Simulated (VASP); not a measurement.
# Ti (Fd-3m) in VASP: a series of runs

Runs on Ti. Level: PBE. Tasks: single point.

Program: VASP 6.6.1. These are calculated values, not measurements. Logs are shortened: lines on timing, memory, paths and dates and some standing lists are left out, and cuts for length are marked.

### 1 The cell of the first run

It takes space group Fd-3m (No. 227, cubic). The conventional cell has a = 5.950 Å, b = 5.950 Å, c = 5.950 Å, α = 90.00°, β = 90.00°, γ = 90.00°. Within 3.4 Å of Ti (site symmetry -43m) lie 4 Ti at 2.58 Å.

This isn't the form of Ti at room conditions, which is hcp.

### 2 Single point, PBE, collinear spin (26.33 Å³/atom)

File INCAR:

```
SYSTEM = Ti
PREC     = Accurate       ! precision mode
ENCUT    = 520            ! plane-wave cutoff, eV
EDIFF    = 1E-6           ! SCF threshold, eV
ISMEAR   = -1             ! smearing method
SIGMA    = 0.05           ! smearing width, eV
LREAL    = .False.        ! projectors in reciprocal space
LASPH    = .True.         ! aspherical terms in the spheres
NELM     = 150            ! most SCF steps
ALGO     = Normal         ! electronic algorithm
ISIF     = 2              ! what is computed and relaxed
LWAVE    = .False.        ! write WAVECAR
LCHARG   = .False.        ! write CHGCAR
ISPIN    = 2              ! spin polarisation
MAGMOM   = 1.645 1.645    ! initial moments
LORBIT   = 11             ! projections on sites
LMAXMIX  = 4              ! l up to which the mixer works
GGA      = PE             ! functional
NBANDS   = 23             ! bands
```

File KPOINTS:

```
regular mesh
0
Gamma
  15 15 15
  0 0 0
```

File POSCAR:

```
Ti
1.0
    0.0000000000      2.9748030920      2.9748030920
    2.9748030920      0.0000000000      2.9748030920
    2.9748030920      2.9748030920      0.0000000000
Ti
2
Direct
    0.1250000000      0.1250000000      0.1250000000
    0.8750000000      0.8750000000      0.8750000000
```

Potentials or basis: VASP PAW PBE potentials, release 64 (Ti_sv).

Launch:

```bash
$ cat potpaw_PBE.64/Ti_sv/POTCAR > POTCAR
$ mpirun -np 1 vasp_std > vasp.out
```

OUTCAR:

```text
SYSTEM = Ti
   PREC = Accurate
   ENCUT = 520
   EDIFF = 1E-6
   ISMEAR = -1
   LREAL = .False.
   LASPH = .True.
   NELM = 150
   ISIF = 2
   ISPIN = 2
   LORBIT = 11
   GGA = PE

 ion  position               nearest neighbor table
   1  0.125  0.125  0.125-   2 2.58   2 2.58   2 2.58   2 2.58
   2  0.875  0.875  0.875-   1 2.58   1 2.58   1 2.58   1 2.58

  LATTYP: Found a face centered cubic cell.
 ALAT       =     5.9496061840

  Lattice vectors:

 A1 = (   0.0000000000,   2.9748030920,   2.9748030920)
 A2 = (   2.9748030920,   0.0000000000,   2.9748030920)
 A3 = (   2.9748030920,   2.9748030920,   0.0000000000)

Analysis of symmetry for initial positions (statically):
=====================================================================
 Subroutine PRICEL returns:
 Original cell was already a primitive cell.

 Routine SETGRP: Setting up the symmetry group for a
 face centered cubic supercell.

 Subroutine GETGRP returns: Found 48 space group operations
 (whereof 12 operations were pure point group operations)
 out of a pool of 48 trial point group operations.

The static configuration has the point symmetry D_3d.
 The point group associated with its full space group is O_h .

Analysis of symmetry for dynamics (positions and initial velocities):
=====================================================================
 Subroutine PRICEL returns:
 Original cell was already a primitive cell.

 Routine SETGRP: Setting up the symmetry group for a
 face centered cubic supercell.

 Subroutine GETGRP returns: Found 48 space group operations
 (whereof 12 operations were pure point group operations)
 out of a pool of 48 trial point group operations.

The dynamic configuration has the point symmetry D_3d.
 The point group associated with its full space group is O_h .

Analysis of structural, dynamic, and magnetic symmetry:
=====================================================================
 Subroutine PRICEL returns:
 Original cell was already a primitive cell.

 Routine SETGRP: Setting up the symmetry group for a
 face centered cubic supercell.

 Subroutine GETGRP returns: Found 48 space group operations
 (whereof 12 operations were pure point group operations)
 out of a pool of 48 trial point group operations.

The overall configuration has the point symmetry D_3d.
 The point group associated with its full space group is O_h .

 Subroutine INISYM returns: Found 48 space group operations
 (whereof 12 operations are pure point group operations),
 and found     1 'primitive' translations

----------------------------------------------------------------------------------------

                                     Primitive cell

  volume of cell :      52.6508

  direct lattice vectors                    reciprocal lattice vectors
     0.000000000  2.974803092  2.974803092    -0.168078352  0.168078352  0.168078352
     2.974803092  0.000000000  2.974803092     0.168078352 -0.168078352  0.168078352
     2.974803092  2.974803092  0.000000000     0.168078352  0.168078352 -0.168078352

  length of vectors
     4.207006878  4.207006878  4.207006878     0.291120245  0.291120245  0.291120245

  position of ions in fractional coordinates (direct lattice)
     0.125000000  0.125000000  0.125000000
     0.875000000  0.875000000  0.875000000

  ion indices of the primitive-cell ions
   primitive index   ion index
                 1           1
                 2           2

----------------------------------------------------------------------------------------

 KPOINTS: regular mesh

Automatic generation of k-mesh.
 Grid dimensions read from file:
 generate k-points for:   15   15   15

 Generating k-lattice:

  Cartesian coordinates                     Fractional coordinates (reciprocal lattice)
    -0.011205223  0.011205223  0.011205223     0.066666667  0.000000000  0.000000000
     0.011205223 -0.011205223  0.011205223     0.000000000  0.066666667  0.000000000
     0.011205223  0.011205223 -0.011205223     0.000000000  0.000000000  0.066666667

  Length of vectors
     0.019408016  0.019408016  0.019408016

  Shift w.r.t. Gamma in fractional coordinates (k-lattice)
     0.000000000  0.000000000  0.000000000

 Subroutine IBZKPT returns following result:
 ===========================================

 Found    120 irreducible k-points:

 Following reciprocal coordinates:
            Coordinates               Weight
  0.000000  0.000000  0.000000      1.000000
  0.066667  0.000000  0.000000      8.000000
  0.133333  0.000000  0.000000      8.000000
  0.200000  0.000000  0.000000      8.000000
  0.266667  0.000000  0.000000      8.000000
  0.333333  0.000000  0.000000      8.000000
[... 16 lines left out ...]
  0.133333  0.133333  0.000000      6.000000
  0.200000  0.133333  0.000000     24.000000
 [... further k-points ...]
   k-points           NKPTS =    120   k-points in BZ     NKDIM =    120   number of bands    NBANDS=     23
   number of dos      NEDOS =    301   number of ions     NIONS =      2
   total plane-waves  NPLWV =  32768
   dimension x,y,z NGX =    32 NGY =   32 NGZ =   32
   dimension x,y,z NGXF=    64 NGYF=   64 NGZF=   64
   ions per type =               2
   NGX,Y,Z   is equivalent  to a cutoff of  12.65, 12.65, 12.65 a.u.
   NGXF,Y,Z  is equivalent  to a cutoff of  25.29, 25.29, 25.29 a.u.
 SYSTEM =  Ti
   PREC   = accura    normal or accurate (medium, high low for compatibility)
   ISTART =      0    job   : 0-new  1-cont  2-samecut
   ICHARG =      2    charge: 1-file 2-atom 10-const
   ISPIN  =      2    spin polarized calculation?
   LNONCOLLINEAR =      F non collinear calculations
   LSORBIT =      F    spin-orbit coupling
   LASPH  =      T    aspherical Exc in radial PAW
   ENCUT  =  520.0 eV  38.22 Ry    6.18 a.u.   7.82  7.82  7.82*2*pi/ulx,y,z
   NELM   =    150;   NELMIN=  2; NELMDL= -5     # of ELM steps
   EDIFF  = 0.1E-05   stopping-criterion for ELM
   LREAL  =      F    real-space projection
[... 7 lines left out ...]
   TEBEG  =    0.0;   TEEND  =   0.0 temperature during run
   PSTRESS=    0.0 pullay stress
   NELECT =      24.0000    total number of electrons
   NUPDOWN=      -1.0000    fix difference up-down
   EMIN   =  10.00;   EMAX   =-10.00  energy-range for DOS
   EFERMI =   0.00;   METHOD = LEGACY
   ISMEAR =    -1;   SIGMA  =   0.05  broadening in eV -4-tet -1-fermi 0-gaus
   EFERMI_NEDOS =   21; number of points for ismear=-14 and -15
   IALGO  =     38    algorithm
   IMIX   =      4    mixing-type and parameters
     AMIX     =   0.40;   BMIX     =  1.00
     AMIX_MAG =   1.60;   BMIX_MAG =  1.00
  volume/ion in A,a.u.               =      26.33       177.65
  Fermi-wavevector in a.u.,A,eV,Ry     =   1.259922  2.380908 21.597938  1.587404
  Thomas-Fermi vector in A             =   2.393458
   LORBIT       =     11    0 simple, 1 ext, 2 COOP (PROOUT), +10 PAW based schemes
   GGA     = PE    functional components
   LHFCALC =     F    Hartree Fock is set to
   AEXX    =    0.0000 exact exchange contribution
   IVDW    =     0    specifies the selected vdW correction
   LEPSILON=     F    determine dielectric tensor
   LRPA    =     F    only Hartree local field effects (RPA)
 spin polarized calculation
  energy-cutoff  :      520.00
  volume of cell :       52.65
 maximum number of plane-waves:      1435
   NGX = 15   NGY = 15   NGZ = 15

 number of electron      24.0000008 magnetization       4.4150775

 Free energy of the ion-electron system (eV)
  ---------------------------------------------------
  ext. energy  EPLUGINS =         0.00000000
  ---------------------------------------------------
  free energy    TOTEN  =       -11.38870301 eV

  energy without entropy =      -11.36026243  energy(sigma->0) =      -11.37448272

 E-fermi :   4.2725     XC(G=0):  -9.3129

 val. band max:        4.2720347593   @ k =  -0.2000   0.2000   0.0667
 cond. band min:       4.2736989601   @ k =   0.3333   0.1333   0.0667
 fundamental gap:      0.0016642008
 Fermi energy:         4.2724804758

 spin component 1

 k-point     1 :       0.0000    0.0000    0.0000
  band No.  band energies     occupation
      1     -52.9867      1.00000
      2     -52.6691      1.00000
      3     -29.4209      1.00000
      4     -29.4209      1.00000
      5     -29.4209      1.00000
      6     -28.8955      1.00000
[... 15 lines left out ...]
     22      14.4635      0.00000
     23      14.8297      0.00000

 k-point     2 :       0.0667    0.0000    0.0000
  band No.  band energies     occupation
      1     -52.9841      1.00000
      2     -52.6717      1.00000
      3     -29.4238      1.00000
      4     -29.4238      1.00000
      5     -29.4206      1.00000
      6     -28.8963      1.00000
[... 15 lines left out ...]
     22      14.0614      0.00000
     23      14.6082      0.00000

 k-point     3 :       0.1333    0.0000    0.0000
  band No.  band energies     occupation
      1     -52.9766      1.00000
      2     -52.6794      1.00000
      3     -29.4317      1.00000
      4     -29.4317      1.00000
      5     -29.4199      1.00000
      6     -28.8984      1.00000
[... 15 lines left out ...]
     22      13.5391      0.00000
     23      14.1447      0.00000
[... 495 lines left out ...]
 k-point    23 :       0.1333    0.1333    0.0000
  band No.  band energies     occupation
      1     -52.9731      1.00000
      2     -52.6830      1.00000
      3     -29.4443      1.00000
      4     -29.4443      1.00000
      5     -29.3990      1.00000
      6     -28.9198      1.00000
[... 15 lines left out ...]
     22      13.3583      0.00000
     23      13.9690      0.00000

 k-point    24 :       0.2000    0.1333    0.0000
  band No.  band energies     occupation
      1     -52.9642      1.00000
      2     -52.6921      1.00000
      3     -29.4560      1.00000
      4     -29.4560      1.00000
      5     -29.3890      1.00000
      6     -28.9310      1.00000
[... 15 lines left out ...]
     22      13.2342      0.00000
     23      13.2842      0.00000

 [... further k-points ...]

 spin component 2

 k-point     1 :       0.0000    0.0000    0.0000
  band No.  band energies     occupation
      1     -51.4720      1.00000
      2     -51.1702      1.00000
      3     -27.8813      1.00000
      4     -27.8813      1.00000
      5     -27.8813      1.00000
      6     -27.3919      1.00000
[... 15 lines left out ...]
     22      15.2874      0.00000
     23      15.2874      0.00000

 k-point     2 :       0.0667    0.0000    0.0000
  band No.  band energies     occupation
      1     -51.4696      1.00000
      2     -51.1727      1.00000
      3     -27.8842      1.00000
      4     -27.8842      1.00000
      5     -27.8813      1.00000
      6     -27.3924      1.00000
[... 15 lines left out ...]
     22      15.0785      0.00000
     23      15.0785      0.00000

 k-point     3 :       0.1333    0.0000    0.0000
  band No.  band energies     occupation
      1     -51.4624      1.00000
      2     -51.1800      1.00000
      3     -27.8920      1.00000
      4     -27.8920      1.00000
      5     -27.8815      1.00000
      6     -27.3938      1.00000
[... 15 lines left out ...]
     22      14.6964      0.00000
     23      14.6964      0.00000
[... 495 lines left out ...]
 k-point    23 :       0.1333    0.1333    0.0000
  band No.  band energies     occupation
      1     -51.4591      1.00000
      2     -51.1834      1.00000
      3     -27.9046      1.00000
      4     -27.9046      1.00000
      5     -27.8610      1.00000
      6     -27.4147      1.00000
[... 15 lines left out ...]
     22      13.6566      0.00000
     23      15.0035      0.00000

 k-point    24 :       0.2000    0.1333    0.0000
  band No.  band energies     occupation
      1     -51.4506      1.00000
      2     -51.1921      1.00000
      3     -27.9162      1.00000
      4     -27.9161      1.00000
      5     -27.8520      1.00000
      6     -27.4250      1.00000
[... 15 lines left out ...]
     22      13.5655      0.00000
     23      14.6362      0.00000

 [... further k-points ...]

------------------------ aborting loop because EDIFF is reached ----------------------------------------

  FORCE on cell =-STRESS in cart. coord.  units (eV):
  Direction    XX          YY          ZZ          XY          YZ          ZX
  --------------------------------------------------------------------------------------
  -------------------------------------------------------------------------------------
  Total        0.3246645      0.3246645      0.3246645      0.0000000     -0.0000000      0.0000000
  in kB        9.8796294      9.8796294      9.8796294      0.0000000     -0.0000000      0.0000000
  external PRESSURE =       9.8796294 kB  Pullay stress =       0.0000000 kB

 VOLUME and BASIS-vectors are now :
 -----------------------------------------------------------------------------
  energy-cutoff  :      520.00
  volume of cell :       52.65
      direct lattice vectors                 reciprocal lattice vectors
     0.000000000  2.974803092  2.974803092    -0.168078352  0.168078352  0.168078352
     2.974803092  0.000000000  2.974803092     0.168078352 -0.168078352  0.168078352
     2.974803092  2.974803092  0.000000000     0.168078352  0.168078352 -0.168078352

 POSITION                                       TOTAL-FORCE (eV/Angst)
 -----------------------------------------------------------------------------------
      0.74370      0.74370      0.74370         0.000000      0.000000      0.000000
      5.20591      5.20591      5.20591        -0.000000     -0.000000     -0.000000
 -----------------------------------------------------------------------------------
    total drift:                                0.000000      0.000000     -0.000000

  FREE ENERGIE OF THE ION-ELECTRON SYSTEM (eV)
  ---------------------------------------------------
  free  energy   TOTEN  =       -11.3887030083 eV

  energy  without entropy=      -11.3602624254  energy(sigma->0) =      -11.37448272

 total charge

# of ion       s       p       d       tot
------------------------------------------
    1        2.236   6.029   2.081  10.345
    2        2.236   6.029   2.081  10.345
--------------------------------------------------
tot          4.471  12.058   4.161  20.690

 magnetization (x)

# of ion       s       p       d       tot
------------------------------------------
    1        0.101   0.063   1.562   1.726
    2        0.101   0.063   1.562   1.726
--------------------------------------------------
tot          0.201   0.125   3.125   3.451
```

It took 7.2 min on 1 thread of Intel Xeon 8259CL, shared host; peak memory 0.34 GiB.

Results:

| Quantity | Value |
| --- | --- |
| Free energy | -11.3887 eV |
| Pressure | 1.0 GPa |
| Net moment | 4.42 μB per cell |
| Site moments | Ti +1.73 μB |
| Valence electrons inside the program's atomic spheres | Ti 10.35 |

Levels at points of the mesh, in eV from the Fermi level:
Spin up:
```csv
k point,band 12,band 13,band 14,band 15,band 16,band 17
"(0.00, 0.00, 0.00)",-0.84,-0.84,-0.84,0.95,0.95,0.95
```
Spin down:
```tsv
k point	band 6	band 7	band 8	band 9	band 10	band 11	band 12	band 13	band 14	band 15
(0.00, 0.00, 0.00)	-31.66	-31.66	-31.66	-3.94	0.50	0.50	1.06	1.06	1.06	2.43
```

### 3 Single point, PBE, collinear spin

This run uses another cell than the first one, of 27.42 Å³/atom.

File INCAR:

```
SYSTEM = Ti
  ALGO = Normal
  EDIFF = 1E-6
  ENCUT = 520
  GGA = PE
  ISIF = 2
  ISMEAR = -1
  ISPIN = 2
  LASPH = .TRUE.
  LCHARG = .FALSE.
  LMAXMIX = 4
  LORBIT = 11
  LREAL = .FALSE.
  LWAVE = .FALSE.
  MAGMOM = 1.648 1.648
  NBANDS = 23
  NELM = 150
  PREC = Accurate
  SIGMA = 0.05
```

File KPOINTS:

```
k-points
0
G
  15 15 15
  0 0 0
```

File POSCAR:

```
Ti
1.0
    0.0000000000      3.0155588838      3.0155588838
    3.0155588838      0.0000000000      3.0155588838
    3.0155588838      3.0155588838      0.0000000000
Ti
2
Direct
    0.1250000000      0.1250000000      0.1250000000
    0.8750000000      0.8750000000      0.8750000000
```

Potentials or basis: VASP PAW PBE potentials, release 64 (Ti_sv).

Launch:

```bash
$ cat potpaw_PBE.64/Ti_sv/POTCAR > POTCAR
$ mpirun -np 1 vasp_std > vasp.out
```

Run time: 6.8 min. Hardware: 1 thread of Intel Xeon 8259CL, shared host; peak memory 0.34 GiB.

Results (log left out):

```yaml
Free_energy: -11.3956 eV
Pressure: 0.0 GPa
Net_moment: 4.56 μB per cell
Site_moments: Ti +1.76 μB
Valence_electrons_inside_the_program's_atomic_spheres: Ti 10.31
```

Levels at points of the mesh, in eV from the Fermi level:
Spin up:
```tsv
k point	band 12	band 13	band 14	band 15	band 16	band 17
(0.00, 0.00, 0.00)	-0.83	-0.83	-0.83	0.90	0.90	0.90
```
Spin down:
```csv
k point,band 6,band 7,band 8,band 9,band 10,band 11,band 12,band 13,band 14,band 15
"(0.00, 0.00, 0.00)",-31.69,-31.69,-31.69,-3.82,0.59,0.59,1.10,1.10,1.10,2.41
```

### 4 Single point, PBE, collinear spin

This run uses another cell than the first one, of 27.42 Å³/atom.

INCAR is that of step 3.

KPOINTS is that of step 3.

File POSCAR:

```
Ti
1.0
    0.0000000000      3.0155587199      3.0155587199
    3.0155587199      0.0000000000      3.0155587199
    3.0155587199      3.0155587199      0.0000000000
Ti
2
Direct
    0.1250000000      0.1250000000      0.1250000000
    0.8750000000      0.8750000000      0.8750000000
```

Launch:

```bash
$ cat potpaw_PBE.64/Ti_sv/POTCAR > POTCAR
$ mpirun -np 1 vasp_std > vasp.out
```

Run time: 3.8 min. Hardware: 1 thread of Intel Xeon Platinum 8259CL at 2.50GHz (Skylake/Cascade Lake), shared host; peak memory 0.34 GiB.

The run converged. Its results:

```
Free energy                                           : -11.3956 eV
Pressure                                              : 0.0 GPa
Net moment                                            : 4.56 μB per cell
Site moments                                          : Ti +1.76 μB
Valence electrons inside the program's atomic spheres : Ti 10.31
```

Levels at points of the mesh, in eV from the Fermi level:
Spin up:
| k point | band 10 | band 11 | band 12 | band 13 | band 14 | band 15 | band 16 | band 17 | band 18 | band 19 |
| --- | --- | --- | --- | --- | --- | --- | --- | --- | --- | --- |
| (0.00, 0.00, 0.00) | -0.83 | -0.83 | -0.83 | -0.83 | -0.83 | 0.90 | 0.90 | 0.90 | 2.79 | 2.79 |
Spin down:
| k point | band 8 | band 9 | band 10 | band 11 | band 12 | band 13 |
| --- | --- | --- | --- | --- | --- | --- |
| (0.00, 0.00, 0.00) | -31.69 | -3.82 | 0.59 | 0.59 | 1.10 | 1.10 |
